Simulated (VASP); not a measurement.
FeS2, 6 atoms in the cell. Symmetry: Pnnm, No. 58, orthorhombic system. The conventional cell has a = 4.439 Å, b = 5.410 Å, c = 3.389 Å, α = 90.00°, β = 90.00°, γ = 90.00°. Within 2.9 Å of Fe (site symmetry 2/m) lie 6 S at 2.23 to 2.24 Å. Within 3.7 Å of S (site symmetry m) lie 6 Fe at 2.23 to 3.63 Å and 12 S at 2.28 to 3.39 Å. 

```yaml
Program: VASP 6.6.1
Task: single point
Functional: PBE
Potentials_or_basis: VASP PAW PBE potentials, release 64 (Fe_sv, S)
Cutoff: 510 eV
k_mesh: 6 × 6 × 8
Occupations: gaussian, width 0.02 eV
Spin: no spin polarisation
Dipole_correction: no
k_mesh_for_the_DOS: 9 × 9 × 12
Occupations_for_the_DOS: tetrahedron
Further_INCAR_settings: ALGO = Normal; EDIFF = 1e-06
```

Potentials or basis: VASP PAW PBE potentials, release 64 (Fe_sv, S).

Run with:

```bash
$ cat potpaw_PBE.64/Fe_sv/POTCAR potpaw_PBE.64/S/POTCAR > POTCAR
$ cp INCAR.step1 INCAR
$ cp KPOINTS.step1 KPOINTS
$ mpirun -np 1 vasp_std > vasp.out
$ cp INCAR.step2 INCAR
$ cp KPOINTS.step2 KPOINTS
$ mpirun -np 1 vasp_std > vasp.out
```

Hardware: 1 thread of Intel(R) Xeon(R) Platinum 8488C (Sapphire Rapids) (shared host).

Problem. How long does it take, and how much memory?

Solution. Wall time 5.3 min on 1 thread of Intel(R) Xeon(R) Platinum 8488C (Sapphire Rapids), with other jobs on the host, peak memory 0.44 GiB. Counts: k points 175.
